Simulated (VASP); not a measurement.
Input of a VASP 6.6.1 run:

Contents of INCAR:

```
ALGO = Normal
EDIFF = 1E-6
ENCUT = 520
GGA = PE
GGA_COMPAT = F
ISIF = 2
ISMEAR = 0
ISPIN = 2
LASPH = T
LCHARG = F
LMAXMIX = 6
LORBIT = 11
LREAL = F
LWAVE = F
MAGMOM = 0 0 0 0 0 0 0 0 0 0 0 0 1.8 1.8 1.8
NBANDS = 80
NELM = 200
PREC = Accurate
SIGMA = 0.1
```

Contents of KPOINTS:

```
k-points
0
Gamma
  1 1 1
```

File POSCAR:

```
LaVSe2O
1.0
    7.0779686510      0.0000000000      0.0000000000
    0.0000000000      7.0779686510      0.0000000000
    0.0000000000      0.0000000000      7.0779686510
La O Se V
3 3 6 3
Direct
    0.5838904075      0.5085141200      0.6342685623
    0.7238801488      0.2817414287      0.0596589249
    0.3027637032      0.8629512649      0.1130103903
    0.5377412910      0.7224434371     -0.1616100687
    0.2642325916      0.6169883218      0.2840282430
    0.5714431922      0.1892459639      0.8331494940
   -0.1240110042      0.1667841521      0.3882257941
    0.1486792400      0.1975565404      0.9033498614
    0.4337932465      0.2195556489      0.3718815567
    0.8919030744      0.5331923870      0.8229031926
    0.7716569922      0.7455109312      0.3982357282
    0.2151165221      0.7739628798      0.6834705321
    0.9717030887      0.0487437875      0.6864165751
    1.0794857079      0.5689410618      0.4382155606
    0.5425340503      0.9781087401      0.6583031417
```

Potentials or basis: VASP PAW PBE potentials, release 64 (La, O, Se, V_sv).

Launch:

```sh
$ cat potpaw_PBE.64/La/POTCAR potpaw_PBE.64/O/POTCAR potpaw_PBE.64/Se/POTCAR potpaw_PBE.64/V_sv/POTCAR > POTCAR
$ mpirun -np 1 vasp_gam > vasp.out
```

(1) Predict the site moments.

(2) Predict the net moment.

(3) Predict the pressure.

## Answers

(1) La +0.00, +0.04, +0.02; O -0.02, -0.05, -0.00; Se -0.18, -0.13, -0.12, -0.10, -0.09 (each value once); V +1.94, +1.78, +2.11 μB.

(2) 6.00 μB per cell.

(3) 5.6 GPa.

Caveat: the k points lie up to 0.89 Å⁻¹ apart, too coarse for converged energies, forces and pressures.

The PBE single point behind this (15 atoms in its input) took 9.7 min on one MPI rank of Intel Xeon (Emerald Rapids). The host was shared with other jobs, which can slow a run.
